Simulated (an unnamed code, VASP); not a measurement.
## Two plane-wave programs on Ga36H3N37

```
CELL_PARAMETERS angstrom
9.56700 0.00000 0.00000
0.00000 10.37000 0.00000
0.00000 0.00000 21.94410
ATOMIC_POSITIONS crystal
Ga 0.16667 0.00000 0.11393
Ga 0.00000 0.25000 0.15588
Ga 0.99967 0.00559 0.24152
Ga 0.16643 0.25780 0.28088
Ga 0.16276 0.00305 0.36801
Ga 0.00027 0.27117 0.39689
Ga 0.16667 0.50000 0.11393
Ga 0.00000 0.75000 0.15588
Ga 0.99984 0.50713 0.24147
Ga 0.16864 0.75527 0.28270
Ga 0.16590 0.50729 0.37058
Ga 0.00291 0.76940 0.39830
Ga 0.50000 0.00000 0.11393
Ga 0.33333 0.25000 0.15588
Ga 0.33337 0.00668 0.24075
Ga 0.50025 0.25791 0.28093
Ga 0.50382 0.00325 0.36817
Ga 0.33327 0.27333 0.39563
Ga 0.50000 0.50000 0.11393
Ga 0.33333 0.75000 0.15588
Ga 0.33336 0.50673 0.24137
Ga 0.49796 0.75531 0.28284
Ga 0.50044 0.50749 0.37085
Ga 0.33204 0.75247 0.41492
Ga 0.83333 0.00000 0.11393
Ga 0.66667 0.25000 0.15588
Ga 0.66693 0.00556 0.24154
Ga 0.83331 0.25715 0.28130
Ga 0.83341 0.00343 0.37189
Ga 0.66645 0.27156 0.39695
Ga 0.83333 0.50000 0.11393
Ga 0.66667 0.75000 0.15588
Ga 0.66677 0.50722 0.24151
Ga 0.83367 0.75646 0.28167
Ga 0.83335 0.50484 0.37128
Ga 0.66520 0.76959 0.39725
N 0.16667 0.18850 0.11393
N 0.00000 0.43850 0.15588
N 0.99997 0.19282 0.24271
N 0.16659 0.44484 0.28193
N 0.16720 0.19078 0.36849
N 0.00041 0.44505 0.40795
N 0.16667 0.68850 0.11393
N 0.00000 0.93850 0.15588
N 0.00062 0.69411 0.24272
N 0.16792 0.94402 0.28196
N 0.16920 0.69454 0.36780
N 0.00099 0.94492 0.40878
N 0.50000 0.18850 0.11393
N 0.33333 0.43850 0.15588
N 0.33339 0.19354 0.24265
N 0.50006 0.44502 0.28208
N 0.49960 0.19098 0.36861
N 0.33311 0.44648 0.40763
N 0.50000 0.68850 0.11393
N 0.33333 0.93850 0.15588
N 0.33344 0.69339 0.24210
N 0.49874 0.94408 0.28211
N 0.49742 0.69487 0.36840
N 0.33345 0.94221 0.40722
N 0.83333 0.18850 0.11393
N 0.66667 0.43850 0.15588
N 0.66663 0.19283 0.24273
N 0.83328 0.44472 0.28215
N 0.83321 0.19144 0.36875
N 0.66619 0.44550 0.40823
N 0.83333 0.68850 0.11393
N 0.66667 0.93850 0.15588
N 0.66620 0.69424 0.24290
N 0.83329 0.94440 0.28267
N 0.83408 0.69259 0.36931
N 0.66564 0.94471 0.40895
N 0.30717 0.70549 0.49654
H 0.31857 0.60797 0.50140
H 0.37366 0.74847 0.52670
H 0.33187 0.97592 0.45113
```

Alike in both runs: task single point; functional PBE; k mesh 1 × 1 × 1; occupations gaussian, width 0.03 eV; no spin polarisation.

```csv
,VASP,unnamed code
version,VASP 6.6.1,unnamed code
potentials or method,"VASP PAW PBE potentials, release 64 (Ga_d, N, H)","scalar-relativistic, plane waves, PAW"
plane-wave cutoff (eV),520,420
valence electrons in the cell,656,656
```

```tsv
	VASP	unnamed code	unnamed code less VASP
rms of the force components (eV/Å)	0.504	0.505	+0.0009
```

The functional is the same, so the differences come from potentials, cutoffs and numerics.

Run times:

|  | VASP | unnamed code |
| --- | --- | --- |
| wall time | not given | 8.1 s |
| run on | 1 core | 8 threads |
| processor | AMD EPYC 7R13 | Intel Xeon Platinum 8559C (Emerald Rapids) |
| launch command | `mpirun -np 1 vasp_gam > vasp.out` | `dft run input.yaml --threads 8 --pin off --max-ram 15360MiB --backend cpu --events-out ev --progress --plain --runs-dir out` |

Each time is that of a single run on a host shared with other jobs, which can slow it. A time includes anything else that the run computed. The unnamed code was a development build. These times show the scale of the cost.
